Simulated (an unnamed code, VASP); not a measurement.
One calculation of ReP, two programs

```
Re P
1.0
     3.74867    0.00000    0.00000
    -1.87433    3.24644    0.00000
     0.00000    0.00000    5.08019
Re P
2 2
Direct
  0.00000 0.00000 0.00000
  0.00000 0.00000 0.50000
  0.33333 0.66667 0.25000
  0.66667 0.33333 0.75000
```

Alike in both runs: task single point; functional r2SCAN; k mesh 10 × 10 × 8; occupations gaussian, width 0.05 eV; no spin polarisation.

```csv
,VASP,unnamed code
version,VASP 6.6.1,unnamed code
potentials or method,"VASP PAW PBE potentials, release 64 (Re, P)","scalar-relativistic, plane waves, PAW"
plane-wave cutoff (eV),520,500
valence electrons in the cell,24,40
```

|  | VASP | unnamed code | unnamed code less VASP |
| --- | --- | --- | --- |
| gap on the k mesh at the Fermi level (eV) | none | none | - |
| pressure (GPa) | -2.7 | -3.3 | -0.55 |
| traceless stress, the component that is largest in VASP (GPa) | -2.11 | -1.83 | +0.281 |

VASP's potentials were made for PBE, not for r2SCAN. A gap of «none» marks a metal or a gap that the smearing closes. With one functional, cell and mesh, what is left measures potentials, basis and numerics. VASP's potentials hold 24 valence electrons a cell and the unnamed code's 40, so a difference there can come from the potentials and not from the codes.

Spin-orbit coupling is off throughout.

Time and hardware:

- unnamed code: 6.9 s of wall time on 2 threads of an Arm Neoverse V2, started by `dft run input.yaml --threads 2 --pin off --max-ram 2662MiB --backend cpu --events-out ev --progress --plain --runs-dir out`.

Each time is that of a single run on a shared host, so it is rough. A run may also have computed things that aren't shown. The unnamed code was a development build. These times show the scale of the cost.
